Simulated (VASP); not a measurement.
# K3NaTi2Si3O12 (R-3c) in VASP: electric field gradients with r2SCAN

Aim: the electric field gradients of K3NaTi2Si3O12 with r2SCAN.

All numbers are computed with VASP 6.6.1; they aren't measurements. Logs are shortened: lines on timing, memory, paths and dates and some standing lists are left out, and cuts for length are marked.

### Step 1. The cell of the first run

Symmetry: R-3c, No. 167, trigonal system. Conventional cell: a = 9.248 Å, b = 9.248 Å, c = 21.903 Å, α = 90.00°, β = 90.00°, γ = 120.00°. K (site symmetry 2) has 10 O at 2.55 to 3.23 Å and 5 Si at 3.01 to 3.66 Å and 2 Ti at 3.33 Å and 2 Na at 3.52 Å within 3.7 Å. Na (site symmetry -3) has 6 O at 2.54 Å and 2 Ti at 3.26 Å within 3.3 Å. Ti (site symmetry 3) has 6 O at 1.92 to 2.10 Å within 2.5 Å. Within 2.2 Å of Si (site symmetry 2) lie 4 O at 1.64 to 1.67 Å. Within 2.2 Å of O (site symmetry 1) lie 1 Si at 1.67 Å and 1 Ti at 1.92 Å. O (site symmetry 1) has 1 Si at 1.64 Å and 1 Ti at 2.10 Å within 2.2 Å.

### Step 2. Electric field gradients, r2SCAN

File POSCAR:

```
K3NaTi2Si3O12
1.0
    4.6240680162      2.6697069139      7.3010265433
   -4.6240680162      2.6697069139      7.3010265433
    0.0000000000     -5.3394138278      7.3010265433
K Na Ti Si O
6 2 4 6 24
Direct
    0.9003899000      0.5996101000      0.2500000000
    0.5996101000      0.2500000000      0.9003899000
    0.2500000000      0.9003899000      0.5996101000
    0.4003899000      0.7500000000      0.0996101000
    0.7500000000      0.0996101000      0.4003899000
    0.0996101000      0.4003899000      0.7500000000
    0.5000000000      0.5000000000      0.5000000000
    0.0000000000      0.0000000000      0.0000000000
    0.3512815400      0.3512815400      0.3512815400
    0.8512815400      0.8512815400      0.8512815400
    0.6487184600      0.6487184600      0.6487184600
    0.1487184600      0.1487184600      0.1487184600
    0.5449282800      0.9550717200      0.2500000000
    0.9550717200      0.2500000000      0.5449282800
    0.2500000000      0.5449282800      0.9550717200
    0.0449282800      0.7500000000      0.4550717200
    0.7500000000      0.4550717200      0.0449282800
    0.4550717200      0.0449282800      0.7500000000
    0.4988169900      0.1380536400      0.2879592600
    0.1380536400      0.2879592600      0.4988169900
    0.2879592600      0.4988169900      0.1380536400
    0.9988169900      0.7879592600      0.6380536400
    0.7879592600      0.6380536400      0.9988169900
    0.6380536400      0.9988169900      0.7879592600
    0.5011830100      0.8619463600      0.7120407400
    0.8619463600      0.7120407400      0.5011830100
    0.7120407400      0.5011830100      0.8619463600
    0.0011830100      0.2120407400      0.3619463600
    0.2120407400      0.3619463600      0.0011830100
    0.3619463600      0.0011830100      0.2120407400
    0.4287054900      0.2267207800      0.5793770600
    0.2267207800      0.5793770600      0.4287054900
    0.5793770600      0.4287054900      0.2267207800
    0.9287054900      0.0793770600      0.7267207800
    0.0793770600      0.7267207800      0.9287054900
    0.7267207800      0.9287054900      0.0793770600
    0.5712945100      0.7732792200      0.4206229400
    0.7732792200      0.4206229400      0.5712945100
    0.4206229400      0.5712945100      0.7732792200
    0.0712945100      0.9206229400      0.2732792200
    0.9206229400      0.2732792200      0.0712945100
    0.2732792200      0.0712945100      0.9206229400
```

File INCAR.step1:

```
ALGO = Normal
EDIFF = 1E-4
ENCUT = 520
GGA = PE
ISMEAR = -1
LASPH = True
LCHARG = False
LREAL = Auto
LUSENCCL = False
LWAVE = True
NBANDS = 169
NELM = 80
PREC = Accurate
SIGMA = 0.02
```

File INCAR.step2:

```
ALGO = Normal
EDIFF = 1E-8
ENCUT = 520
ISIF = 2
ISMEAR = -1
ISTART = 1
LASPH = True
LCHARG = False
LEFG = True
LMIXTAU = True
LREAL = Auto
LUSENCCL = False
LWAVE = False
METAGGA = R2SCAN
NBANDS = 169
NELM = 80
PREC = Accurate
SIGMA = 0.02
```

File KPOINTS:

```
k-points
0
Gamma
  3 3 3
```

Potentials or basis: VASP PAW PBE potentials, release 64 (K_sv, Na_pv, Ti_sv, Si, O).

The run is started by

```bash
> cat potpaw_PBE.64/K_sv/POTCAR potpaw_PBE.64/Na_pv/POTCAR potpaw_PBE.64/Ti_sv/POTCAR potpaw_PBE.64/Si/POTCAR potpaw_PBE.64/O/POTCAR > POTCAR
> cp INCAR.step1 INCAR
> mpirun -np 1 vasp_std > vasp.out
> cp INCAR.step2 INCAR
> mpirun -np 1 vasp_std > vasp.out
```

OUTCAR:

```text
EDIFF = 1E-8
   ENCUT = 520
   ISIF = 2
   ISMEAR = -1
   ISTART = 1
   LASPH = True
   LREAL = Auto
   METAGGA = R2SCAN
   NELM = 80
   PREC = Accurate

 ion  position               nearest neighbor table
   1  0.900  0.600  0.250-  35 2.55  38 2.55  37 2.68  36 2.68  23 2.73  26 2.73  14 3.01  15 3.01
                            13 3.29  11 3.33  10 3.33
   2  0.600  0.250  0.900-  36 2.55  39 2.55  38 2.68  34 2.68  27 2.73  24 2.73  13 3.01  15 3.01
                            14 3.29  11 3.33  10 3.33
   3  0.250  0.900  0.600-  37 2.55  34 2.55  35 2.68  39 2.68  22 2.73  25 2.73  13 3.01  14 3.01
                            15 3.29  10 3.33  11 3.33
   4  0.400  0.750  0.100-  42 2.55  33 2.55  32 2.68  40 2.68  21 2.73  30 2.73  18 3.01  17 3.01
                            16 3.29   9 3.33  12 3.33
   5  0.750  0.100  0.400-  31 2.55  40 2.55  41 2.68  33 2.68  28 2.73  19 2.73  18 3.01  16 3.01
                            17 3.29  12 3.33   9 3.33
   6  0.100  0.400  0.750-  32 2.55  41 2.55  31 2.68  42 2.68  20 2.73  29 2.73  16 3.01  17 3.01
                            18 3.29  12 3.33   9 3.33
   7  0.500  0.500  0.500-
   8  0.000  0.000  0.000-
   9  0.351  0.351  0.351-  20 1.92  21 1.92  19 1.92  33 2.10  31 2.10  32 2.10   6 3.33   4 3.33
                             5 3.33
  10  0.851  0.851  0.851-  23 1.92  22 1.92  24 1.92  34 2.10  36 2.10  35 2.10   1 3.33   3 3.33
                             2 3.33
  11  0.649  0.649  0.649-  26 1.92  27 1.92  25 1.92  39 2.10  37 2.10  38 2.10   1 3.33   2 3.33
                             3 3.33
  12  0.149  0.149  0.149-  29 1.92  28 1.92  30 1.92  40 2.10  42 2.10  41 2.10   6 3.33   5 3.33
                             4 3.33
  13  0.545  0.955  0.250-  36 1.64  37 1.64  19 1.67  30 1.67   2 3.01   3 3.01   1 3.29
  14  0.955  0.250  0.545-  34 1.64  38 1.64  28 1.67  20 1.67   1 3.01   3 3.01   2 3.29
  15  0.250  0.545  0.955-  39 1.64  35 1.64  21 1.67  29 1.67   1 3.01   2 3.01   3 3.29
  16  0.045  0.750  0.455-  40 1.64  32 1.64  22 1.67  26 1.67   6 3.01   5 3.01   4 3.29
  17  0.750  0.455  0.045-  33 1.64  41 1.64  27 1.67  23 1.67   6 3.01   4 3.01   5 3.29
  18  0.455  0.045  0.750-  31 1.64  42 1.64  24 1.67  25 1.67   4 3.01   5 3.01   6 3.29
  19  0.499  0.138  0.288-  13 1.67   9 1.92   5 2.73
  20  0.138  0.288  0.499-  14 1.67   9 1.92   6 2.73
  21  0.288  0.499  0.138-  15 1.67   9 1.92   4 2.73
[... 7 lines left out ...]
  29  0.212  0.362  0.001-  15 1.67  12 1.92   6 2.73
  30  0.362  0.001  0.212-  13 1.67  12 1.92   4 2.73
  31  0.429  0.227  0.579-  18 1.64   9 2.10   5 2.55   6 2.68
  32  0.227  0.579  0.429-  16 1.64   9 2.10   6 2.55   4 2.68
  33  0.579  0.429  0.227-  17 1.64   9 2.10   4 2.55   5 2.68
  34  0.929  0.079  0.727-  14 1.64  10 2.10   3 2.55   2 2.68
  35  0.079  0.727  0.929-  15 1.64  10 2.10   1 2.55   3 2.68
  36  0.727  0.929  0.079-  13 1.64  10 2.10   2 2.55   1 2.68
  37  0.571  0.773  0.421-  13 1.64  11 2.10   3 2.55   1 2.68
  38  0.773  0.421  0.571-  14 1.64  11 2.10   1 2.55   2 2.68
[... 1209 lines left out ...]
  in kB      -45.6363446    -45.6363446    -41.3267898      0.0000000      0.0000000     -0.0000000
  external PRESSURE =     -44.1998263 kB  Pullay stress =       0.0000000 kB

 VOLUME and BASIS-vectors are now :
 -----------------------------------------------------------------------------
  energy-cutoff  :      520.00
  volume of cell :      540.78
      direct lattice vectors                 reciprocal lattice vectors
     4.624068016  2.669706914  7.301026543     0.108129897  0.062428825  0.045655680
    -4.624068016  2.669706914  7.301026543    -0.108129897  0.062428825  0.045655680
     0.000000000 -5.339413828  7.301026543     0.000000000 -0.124857651  0.045655680

 POSITION                                       TOTAL-FORCE (eV/Angst)
 -----------------------------------------------------------------------------------
      1.39083      2.66971     12.77680         0.067460      0.000000      0.000000
      1.61662     -2.53934     12.77680        -0.033730     -0.058422      0.000000
     -3.00745     -0.13036     12.77680        -0.033730      0.058422      0.000000
     -1.61662      2.53934      9.12628         0.033730      0.058422      0.000000
      3.00745      0.13036      9.12628         0.033730     -0.058422      0.000000
     -1.39083     -2.66971      9.12628        -0.067460      0.000000      0.000000
[... 34 lines left out ...]
      2.99336      2.80670      9.23723        -0.150779      0.001318     -0.024375
      0.93399     -3.99568      9.23723         0.076531      0.129919     -0.024375
 -----------------------------------------------------------------------------------
    total drift:                                0.000000      0.000000     -0.000000

  FREE ENERGIE OF THE ION-ELECTRON SYSTEM (eV)
  ---------------------------------------------------
  free  energy   TOTEN  =      -410.4331314438 eV

  energy  without entropy=     -410.4331314438  energy(sigma->0) =     -410.43313144

 Electric field gradients (V/A^2)
---------------------------------------------------------------------
 ion       V_xx      V_yy      V_zz      V_xy      V_xz      V_yz
---------------------------------------------------------------------
   1      10.650   -34.956    24.307    -0.000    -0.000    18.642
   2     -23.555    -0.752    24.307    19.748    16.145    -9.321
   3     -23.555    -0.752    24.307   -19.748   -16.145    -9.321
   4     -23.555    -0.752    24.307    19.748    16.145    -9.321
   5     -23.555    -0.752    24.307   -19.748   -16.145    -9.321
   6      10.650   -34.956    24.307    -0.000     0.000    18.642
[... 34 lines left out ...]
  41      61.579   -50.706   -10.873   -15.777    18.764     0.200
  42      -8.971    19.844   -10.873    56.510    -9.209   -16.350
---------------------------------------------------------------------

 Electric field gradients after diagonalization (V/A^2)
 (convention: |V_zz| > |V_xx| > |V_yy|)
----------------------------------------------------------------------
 ion       V_xx      V_yy      V_zz     asymmetry (V_yy - V_xx)/ V_zz
----------------------------------------------------------------------
   1      29.683    10.650   -40.333       0.472
   2      29.683    10.650   -40.333       0.472
   3      29.683    10.650   -40.333       0.472
   4      29.683    10.650   -40.333       0.472
   5      29.683    10.650   -40.333       0.472
   6      29.683    10.650   -40.333       0.472
[... 34 lines left out ...]
  41     -53.075   -15.044    68.119       0.558
  42     -53.075   -15.044    68.119       0.558
----------------------------------------------------------------------

           NMR quadrupolar parameters

 Cq : quadrupolar parameter    Cq=e*Q*V_zz/h
 eta: asymmetry parameters     (V_yy - V_xx)/ V_zz
 Q  : nuclear electric quadrupole moment in mb (millibarn)
----------------------------------------------------------------------
 ion       Cq(MHz)       eta       Q (mb)
----------------------------------------------------------------------
   1      -0.098       0.472       1.000
   2      -0.098       0.472       1.000
   3      -0.098       0.472       1.000
   4      -0.098       0.472       1.000
   5      -0.098       0.472       1.000
   6      -0.098       0.472       1.000
[... 34 lines left out ...]
  41       0.165       0.558       1.000
  42       0.165       0.558       1.000
----------------------------------------------------------------------
```

It took 8.6 min on 1 × NVIDIA H100 80GB with 1 thread of AMD EPYC 7R13 (Zen 3), shared host; peak memory 1.9 GiB.

What came out:

```
Free energy                             : -410.4331 eV
Pressure                                : -4.4 GPa
Largest force                           : 0.279 eV/Å
Band gap on the k mesh                  : 3.07 eV
Largest electric field gradient by atom : K -40.3; Na -12.8; Ti +18.8; Si +23.9; O +63.8, +68.1 (each value once) V/Å²
```

Forces on the atoms (eV/Å):
```
K    0.067  0.000  0.000
K   -0.034 -0.058  0.000
K   -0.034  0.058  0.000
K    0.034  0.058  0.000
K    0.034 -0.058  0.000
K   -0.067  0.000  0.000
Na   0.000  0.000  0.000
Na   0.000  0.000  0.000
Ti   0.000  0.000  0.022
Ti   0.000  0.000  0.022
Ti   0.000  0.000 -0.022
Ti   0.000  0.000 -0.022
Si  -0.147  0.000  0.000
Si   0.074  0.128  0.000
Si   0.074 -0.128  0.000
Si  -0.074 -0.128  0.000
Si  -0.074  0.128  0.000
Si   0.147  0.000  0.000
O    0.157 -0.109 -0.204
O   -0.173 -0.081 -0.204
O    0.016  0.190 -0.204
O   -0.016  0.190 -0.204
O    0.173 -0.081 -0.204
O   -0.157 -0.109 -0.204
O   -0.157  0.109  0.204
O    0.173  0.081  0.204
O   -0.016 -0.190  0.204
O    0.016 -0.190  0.204
O   -0.173  0.081  0.204
O    0.157  0.109  0.204
O    0.077 -0.130  0.024
O   -0.151 -0.001  0.024
O    0.074  0.131  0.024
O   -0.074  0.131  0.024
O    0.151 -0.001  0.024
O   -0.077 -0.130  0.024
O   -0.077  0.130 -0.024
O    0.151  0.001 -0.024
O   -0.074 -0.131 -0.024
O    0.074 -0.131 -0.024
O   -0.151  0.001 -0.024
O    0.077  0.130 -0.024
```

Electric field gradients, principal values (V/Å²):
| atom | least | middle | greatest (by size) |
| --- | --- | --- | --- |
| 1 K | 10.650 | 29.683 | -40.333 |
| 2 K | 10.650 | 29.683 | -40.333 |
| 3 K | 10.650 | 29.683 | -40.333 |
| 4 K | 10.650 | 29.683 | -40.333 |
| 5 K | 10.650 | 29.683 | -40.333 |
| 6 K | 10.650 | 29.683 | -40.333 |
| 7 Na | 6.414 | 6.414 | -12.829 |
| 8 Na | 6.414 | 6.414 | -12.829 |
| 9 Ti | -9.418 | -9.418 | 18.836 |
| 10 Ti | -9.418 | -9.418 | 18.836 |
| 11 Ti | -9.418 | -9.418 | 18.836 |
| 12 Ti | -9.418 | -9.418 | 18.836 |
| 13 Si | -11.742 | -12.134 | 23.876 |
| 14 Si | -11.742 | -12.134 | 23.876 |
| 15 Si | -11.742 | -12.134 | 23.876 |
| 16 Si | -11.742 | -12.134 | 23.876 |
| 17 Si | -11.742 | -12.134 | 23.876 |
| 18 Si | -11.742 | -12.134 | 23.876 |
| 19 O | -26.879 | -36.876 | 63.756 |
| 20 O | -26.879 | -36.876 | 63.756 |
| 21 O | -26.879 | -36.876 | 63.756 |
| 22 O | -26.879 | -36.876 | 63.756 |
| 23 O | -26.879 | -36.876 | 63.756 |
| 24 O | -26.879 | -36.876 | 63.756 |
| 25 O | -26.879 | -36.876 | 63.756 |
| 26 O | -26.879 | -36.876 | 63.756 |
| 27 O | -26.879 | -36.876 | 63.756 |
| 28 O | -26.879 | -36.876 | 63.756 |
| 29 O | -26.879 | -36.876 | 63.756 |
| 30 O | -26.879 | -36.876 | 63.756 |
| 31 O | -15.044 | -53.075 | 68.119 |
| 32 O | -15.044 | -53.075 | 68.119 |
| 33 O | -15.044 | -53.075 | 68.119 |
| 34 O | -15.044 | -53.075 | 68.119 |
| 35 O | -15.044 | -53.075 | 68.119 |
| 36 O | -15.044 | -53.075 | 68.119 |
| 37 O | -15.044 | -53.075 | 68.119 |
| 38 O | -15.044 | -53.075 | 68.119 |
| 39 O | -15.044 | -53.075 | 68.119 |
| 40 O | -15.044 | -53.075 | 68.119 |
| 41 O | -15.044 | -53.075 | 68.119 |
| 42 O | -15.044 | -53.075 | 68.119 |

Caveat: the cell stands under tension; without QUAD_EFG the Cq values of the log hold for a quadrupole moment of 1 mb, not for the nuclei; the PAW data sets were made with another functional, which shifts forces and pressure a little.
